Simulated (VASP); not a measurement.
# GaP (F-43m) in VASP: a series of runs

Runs on GaP. Level: PBE. Tasks: single point.

Everything below comes from runs of VASP 6.6.1. Logs are shortened: lines on timing, memory, paths and dates and some standing lists are left out, and cuts for length are marked.

### Step 1. The cell of the first run

The structure is cubic, space group F-43m (No. 216). Conventional cell: a = 5.507 Å, b = 5.507 Å, c = 5.507 Å, α = 90.00°, β = 90.00°, γ = 90.00°. Within 3.1 Å of Ga (site symmetry -43m) lie 4 P at 2.38 Å. Within 3.1 Å of P (site symmetry -43m) lie 4 Ga at 2.38 Å.

### Step 2. Single point, PBE

INCAR reads:

```
ALGO = Normal ; EDIFF = 1E-6
ENCUT = 500 ; GGA = PE
GGA_COMPAT = F ; ISIF = 2
ISMEAR = 0 ; LASPH = T
LCHARG = F ; LREAL = F
LWAVE = F ; NBANDS = 16
NELM = 120 ; PREC = Accurate
SIGMA = 0.02
```

KPOINTS reads:

```
k-points
0
Gamma
  8 8 8
```

POSCAR reads:

```
GaP
1.0
    0.0000000000      2.7533029095      2.7533029095
    2.7533029095      0.0000000000      2.7533029095
    2.7533029095      2.7533029095      0.0000000000
Ga P
1 1
Direct
    0.0000000000      0.0000000000      0.0000000000
    0.2500000000      0.2500000000      0.2500000000
```

Potentials or basis: VASP PAW PBE potentials, release 64 (Ga_d, P).

Started as:

```sh
> cat potpaw_PBE.64/Ga_d/POTCAR potpaw_PBE.64/P/POTCAR > POTCAR
> mpirun -np 1 vasp_std > vasp.out
```

OUTCAR:

```text
EDIFF = 1E-6
   ENCUT = 500
   GGA = PE
   ISIF = 2
   ISMEAR = 0
   LASPH = T
   LREAL = F
   NELM = 120
   PREC = Accurate

 ion  position               nearest neighbor table
   1  0.000  0.000  0.000-   2 2.38   2 2.38   2 2.38   2 2.38
   2  0.250  0.250  0.250-   1 2.38   1 2.38   1 2.38   1 2.38

  LATTYP: Found a face centered cubic cell.
 ALAT       =     5.5066058190

  Lattice vectors:

 A1 = (   0.0000000000,   2.7533029095,   2.7533029095)
 A2 = (   2.7533029095,   0.0000000000,   2.7533029095)
 A3 = (   2.7533029095,   2.7533029095,   0.0000000000)

Analysis of symmetry for initial positions (statically):
=====================================================================
 Subroutine PRICEL returns:
 Original cell was already a primitive cell.

 Routine SETGRP: Setting up the symmetry group for a
 face centered cubic supercell.

 Subroutine GETGRP returns: Found 24 space group operations
 (whereof 24 operations were pure point group operations)
 out of a pool of 48 trial point group operations.

The static configuration has the point symmetry T_d .

Analysis of symmetry for dynamics (positions and initial velocities):
=====================================================================
 Subroutine PRICEL returns:
 Original cell was already a primitive cell.

 Routine SETGRP: Setting up the symmetry group for a
 face centered cubic supercell.

 Subroutine GETGRP returns: Found 24 space group operations
 (whereof 24 operations were pure point group operations)
 out of a pool of 48 trial point group operations.

The dynamic configuration has the point symmetry T_d .

 Subroutine INISYM returns: Found 24 space group operations
 (whereof 24 operations are pure point group operations),
 and found     1 'primitive' translations

----------------------------------------------------------------------------------------

                                     Primitive cell

  volume of cell :      41.7438

  direct lattice vectors                    reciprocal lattice vectors
     0.000000000  2.753302909  2.753302909    -0.181600070  0.181600070  0.181600070
     2.753302909  0.000000000  2.753302909     0.181600070 -0.181600070  0.181600070
     2.753302909  2.753302909  0.000000000     0.181600070  0.181600070 -0.181600070

  length of vectors
     3.893758316  3.893758316  3.893758316     0.314540547  0.314540547  0.314540547

  position of ions in fractional coordinates (direct lattice)
     0.000000000  0.000000000  0.000000000
     0.250000000  0.250000000  0.250000000

  ion indices of the primitive-cell ions
   primitive index   ion index
                 1           1
                 2           2

----------------------------------------------------------------------------------------

 KPOINTS: k-points

Automatic generation of k-mesh.
 Grid dimensions read from file:
 generate k-points for:    8    8    8

 Generating k-lattice:

  Cartesian coordinates                     Fractional coordinates (reciprocal lattice)
    -0.022700009  0.022700009  0.022700009     0.125000000  0.000000000  0.000000000
     0.022700009 -0.022700009  0.022700009     0.000000000  0.125000000  0.000000000
     0.022700009  0.022700009 -0.022700009     0.000000000  0.000000000  0.125000000

  Length of vectors
     0.039317568  0.039317568  0.039317568

  Shift w.r.t. Gamma in fractional coordinates (k-lattice)
     0.000000000  0.000000000  0.000000000

 Subroutine IBZKPT returns following result:
 ===========================================

 Found     29 irreducible k-points:

 Following reciprocal coordinates:
            Coordinates               Weight
  0.000000  0.000000  0.000000      1.000000
  0.125000  0.000000  0.000000      8.000000
  0.250000  0.000000  0.000000      8.000000
  0.375000  0.000000  0.000000      8.000000
  0.500000  0.000000  0.000000      4.000000
  0.125000  0.125000  0.000000      6.000000
[... 16 lines left out ...]
  0.500000  0.250000  0.125000     48.000000
 -0.375000  0.250000  0.125000     24.000000
 [... further k-points ...]
   k-points           NKPTS =     29   k-points in BZ     NKDIM =     29   number of bands    NBANDS=     16
   number of dos      NEDOS =    301   number of ions     NIONS =      2
   total plane-waves  NPLWV =  21952
   dimension x,y,z NGX =    28 NGY =   28 NGZ =   28
   dimension x,y,z NGXF=    56 NGYF=   56 NGZF=   56
   ions per type =               1   1
   NGX,Y,Z   is equivalent  to a cutoff of  11.95, 11.95, 11.95 a.u.
   NGXF,Y,Z  is equivalent  to a cutoff of  23.91, 23.91, 23.91 a.u.
 SYSTEM =  unknown system
   PREC   = accura    normal or accurate (medium, high low for compatibility)
   ISTART =      0    job   : 0-new  1-cont  2-samecut
   ICHARG =      2    charge: 1-file 2-atom 10-const
   ISPIN  =      1    spin polarized calculation?
   LNONCOLLINEAR =      F non collinear calculations
   LSORBIT =      F    spin-orbit coupling
   LASPH  =      T    aspherical Exc in radial PAW
   ENCUT  =  500.0 eV  36.75 Ry    6.06 a.u.   7.10  7.10  7.10*2*pi/ulx,y,z
   NELM   =    120;   NELMIN=  2; NELMDL= -5     # of ELM steps
   EDIFF  = 0.1E-05   stopping-criterion for ELM
   LREAL  =      F    real-space projection
   EDIFFG = 0.1E-04   stopping-criterion for IOM
   NSW    =      0    number of steps for IOM
   IBRION =     -1    ionic relax: 0-MD 1-quasi-New 2-CG
   NFREE  =      0    steps in history (QN), initial steepest desc. (CG)
   ISIF   =      2    stress and relaxation
   ISYM   =      2    0-nonsym 1-usesym 2-fastsym
   POTIM  = 0.5000    time-step for ionic-motion
   TEBEG  =    0.0;   TEEND  =   0.0 temperature during run
   PSTRESS=    0.0 pullay stress
   NELECT =      18.0000    total number of electrons
   NUPDOWN=      -1.0000    fix difference up-down
   EMIN   =  10.00;   EMAX   =-10.00  energy-range for DOS
   EFERMI =   0.00;   METHOD = LEGACY
   ISMEAR =     0;   SIGMA  =   0.02  broadening in eV -4-tet -1-fermi 0-gaus
   EFERMI_NEDOS =   21; number of points for ismear=-14 and -15
   IALGO  =     38    algorithm
   IMIX   =      4    mixing-type and parameters
     AMIX     =   0.40;   BMIX     =  1.00
     AMIX_MAG =   1.60;   BMIX_MAG =  1.00
  volume/ion in A,a.u.               =      20.87       140.85
  Fermi-wavevector in a.u.,A,eV,Ry     =   1.236806  2.337225 20.812692  1.529690
  Thomas-Fermi vector in A             =   2.371400
   LORBIT       =      0    0 simple, 1 ext, 2 COOP (PROOUT), +10 PAW based schemes
   GGA     = PE    functional components
   LHFCALC =     F    Hartree Fock is set to
   AEXX    =    0.0000 exact exchange contribution
   IVDW    =     0    specifies the selected vdW correction
   LEPSILON=     F    determine dielectric tensor
   LRPA    =     F    only Hartree local field effects (RPA)
 non-spin polarized calculation
 Gauss-broadening in eV      SIGMA  =   0.02
  energy-cutoff  :      500.00
  volume of cell :       41.74
 maximum number of plane-waves:      1068
   NGX = 15   NGY = 15   NGZ = 15

 number of electron      18.0000009 magnetization

 Free energy of the ion-electron system (eV)
  ---------------------------------------------------
  ext. energy  EPLUGINS =         0.00000000
  ---------------------------------------------------
  free energy    TOTEN  =        -9.12546136 eV

  energy without entropy =       -9.12546136  energy(sigma->0) =       -9.12546136

 E-fermi :   4.4986     XC(G=0):  -9.6937

 val. band max:        4.3437679146   @ k =   0.0000   0.0000   0.0000
 cond. band min:       5.9169591474   @ k =   0.0000   0.0000   0.0000
 fundamental gap:      1.5731912329
 Fermi energy:         4.4986392686

 k-point     1 :       0.0000    0.0000    0.0000
  band No.  band energies     occupation
      1     -10.1587      2.00000
      2     -10.1587      2.00000
      3     -10.1587      2.00000
      4     -10.0681      2.00000
      5     -10.0681      2.00000
      6      -7.9212      2.00000
[... 8 lines left out ...]
     15      14.0882      0.00000
     16      14.0882      0.00000

 k-point     2 :       0.1250    0.0000    0.0000
  band No.  band energies     occupation
      1     -10.1705      2.00000
      2     -10.1545      2.00000
      3     -10.1545      2.00000
      4     -10.0681      2.00000
      5     -10.0681      2.00000
      6      -7.7270      2.00000
[... 8 lines left out ...]
     15      13.4828      0.00000
     16      13.9002      0.00000

 k-point     3 :       0.2500    0.0000    0.0000
  band No.  band energies     occupation
      1     -10.1968      2.00000
      2     -10.1454      2.00000
      3     -10.1454      2.00000
      4     -10.0669      2.00000
      5     -10.0669      2.00000
      6      -7.1769      2.00000
[... 8 lines left out ...]
     15      13.2987      0.00000
     16      14.1881      0.00000

 k-point     4 :       0.3750    0.0000    0.0000
  band No.  band energies     occupation
      1     -10.2210      2.00000
      2     -10.1385      2.00000
      3     -10.1385      2.00000
      4     -10.0636      2.00000
      5     -10.0636      2.00000
      6      -6.4146      2.00000
[... 8 lines left out ...]
     15      14.4535      0.00000
     16      14.4535      0.00000

 k-point     5 :       0.5000    0.0000    0.0000
  band No.  band energies     occupation
      1     -10.2305      2.00000
      2     -10.1363      2.00000
      3     -10.1363      2.00000
      4     -10.0615      2.00000
      5     -10.0615      2.00000
      6      -5.9544      2.00000
[... 8 lines left out ...]
     15      15.9313      0.00000
     16      15.9313      0.00000

 k-point     6 :       0.1250    0.1250    0.0000
  band No.  band energies     occupation
      1     -10.1784      2.00000
      2     -10.1505      2.00000
      3     -10.1505      2.00000
      4     -10.0717      2.00000
      5     -10.0652      2.00000
      6      -7.6623      2.00000
[... 8 lines left out ...]
     15      14.2538      0.00000
     16      14.3294      0.00000
[... 267 lines left out ...]
 k-point    21 :       0.5000    0.5000    0.0000
  band No.  band energies     occupation
      1     -10.2646      2.00000
      2     -10.1000      2.00000
      3     -10.1000      2.00000
      4     -10.0994      2.00000
      5     -10.0485      2.00000
      6      -5.0963      2.00000
[... 8 lines left out ...]
     15      16.6731      0.00000
     16      17.2069      0.00000

 k-point    22 :       0.3750    0.2500    0.1250
  band No.  band energies     occupation
      1     -10.2180      2.00000
      2     -10.1346      2.00000
      3     -10.1311      2.00000
      4     -10.0775      2.00000
      5     -10.0599      2.00000
      6      -6.7085      2.00000
[... 8 lines left out ...]
     15      15.3441      0.00000
     16      16.5694      0.00000

 k-point    23 :       0.5000    0.2500    0.1250
  band No.  band energies     occupation
      1     -10.2319      2.00000
      2     -10.1312      2.00000
      3     -10.1228      2.00000
      4     -10.0756      2.00000
      5     -10.0600      2.00000
      6      -5.9918      2.00000
[... 8 lines left out ...]
     15      15.7208      0.00000
     16      17.0388      0.00000

 k-point    24 :      -0.3750    0.2500    0.1250
  band No.  band energies     occupation
      1     -10.2370      2.00000
      2     -10.1307      2.00000
      3     -10.1199      2.00000
      4     -10.0725      2.00000
      5     -10.0615      2.00000
      6      -5.5661      2.00000
[... 8 lines left out ...]
     15      16.2357      0.00000
     16      16.6760      0.00000

 [... further k-points ...]
[... 5 lines left out ...]
  --------------------------------------------------------------------------------------
  -------------------------------------------------------------------------------------
  Total       -0.0261644     -0.0261644     -0.0261644      0.0000000      0.0000000     -0.0000000
  in kB       -1.0042201     -1.0042201     -1.0042201      0.0000000      0.0000000     -0.0000000
  external PRESSURE =      -1.0042201 kB  Pullay stress =       0.0000000 kB

 VOLUME and BASIS-vectors are now :
 -----------------------------------------------------------------------------
  energy-cutoff  :      500.00
  volume of cell :       41.74
      direct lattice vectors                 reciprocal lattice vectors
     0.000000000  2.753302909  2.753302909    -0.181600070  0.181600070  0.181600070
     2.753302909  0.000000000  2.753302909     0.181600070 -0.181600070  0.181600070
     2.753302909  2.753302909  0.000000000     0.181600070  0.181600070 -0.181600070

 POSITION                                       TOTAL-FORCE (eV/Angst)
 -----------------------------------------------------------------------------------
      0.00000      0.00000      0.00000        -0.000000     -0.000000     -0.000000
      1.37665      1.37665      1.37665         0.000000      0.000000      0.000000
 -----------------------------------------------------------------------------------
    total drift:                                0.000001      0.000001      0.000001

  FREE ENERGIE OF THE ION-ELECTRON SYSTEM (eV)
  ---------------------------------------------------
  free  energy   TOTEN  =        -9.1254613635 eV

  energy  without entropy=       -9.1254613635  energy(sigma->0) =       -9.12546136
```

Run time: 33 s. Hardware: 1 thread of AMD EPYC 7R13, shared host; peak memory 0.16 GiB.

Results:

| Property | Result |
| --- | --- |
| Free energy | -9.1255 eV |
| Pressure | -0.1 GPa |
| Band gap on the k mesh | 1.57 eV |

Levels at points of the mesh, in eV from the valence-band top:
| k point | band 7 | band 8 | band 9 | band 10 | band 11 | band 12 |
| --- | --- | --- | --- | --- | --- | --- |
| (0.00, 0.00, 0.00) | 0.00 | 0.00 | 0.00 | 1.57 | 3.90 | 3.90 |
| (0.50, 0.00, 0.00) | -6.46 | -1.07 | -1.07 | 1.58 | 4.73 | 4.73 |
| (0.50, 0.50, 0.00) | -6.61 | -2.58 | -2.58 | 1.72 | 1.85 | 10.37 |

A k mesh can miss the band edges.

### Step 3. Single point, PBE

INCAR reads:

```
SYSTEM = GaP
PREC     = Accurate       ! precision mode
ENCUT    = 500            ! plane-wave cutoff, eV
EDIFF    = 1E-6           ! SCF threshold, eV
ISMEAR   = 0              ! smearing method
SIGMA    = 0.02           ! smearing width, eV
LREAL    = .FALSE.        ! projectors in reciprocal space
LASPH    = .TRUE.         ! aspherical terms in the spheres
NELM     = 120            ! most SCF steps
ALGO     = Normal         ! electronic algorithm
ISIF     = 2              ! what is computed and relaxed
LWAVE    = .FALSE.        ! write WAVECAR
LCHARG   = .FALSE.        ! write CHGCAR
GGA      = PE             ! functional
NBANDS   = 16             ! bands
GGA_COMPAT= .FALSE.
```

KPOINTS reads:

```
regular mesh
0
G
  10 10 10
  0 0 0
```

POSCAR is that of step 2.

Potentials or basis: VASP PAW PBE potentials, release 64 (Ga_d, P).

Started as:

```sh
> cat potpaw_PBE.64/Ga_d/POTCAR potpaw_PBE.64/P/POTCAR > POTCAR
> mpirun -np 1 vasp_std > vasp.out
```

It took 41 s on 1 thread of AMD EPYC 7R13, shared host; peak memory 0.17 GiB.

The run converged. Its results:

```
Free energy            : -9.1275 eV
Pressure               : -0.1 GPa
Band gap on the k mesh : 1.57 eV
```

Levels at points of the mesh, in eV from the valence-band top:
| k point | band 7 | band 8 | band 9 | band 10 | band 11 | band 12 |
| --- | --- | --- | --- | --- | --- | --- |
| (0.00, 0.00, 0.00) | 0.00 | 0.00 | 0.00 | 1.57 | 3.90 | 3.90 |
| (0.50, 0.00, 0.00) | -6.46 | -1.07 | -1.07 | 1.58 | 4.73 | 4.73 |
| (0.50, 0.50, 0.00) | -6.61 | -2.58 | -2.58 | 1.72 | 1.85 | 10.37 |

A k mesh can miss the band edges.
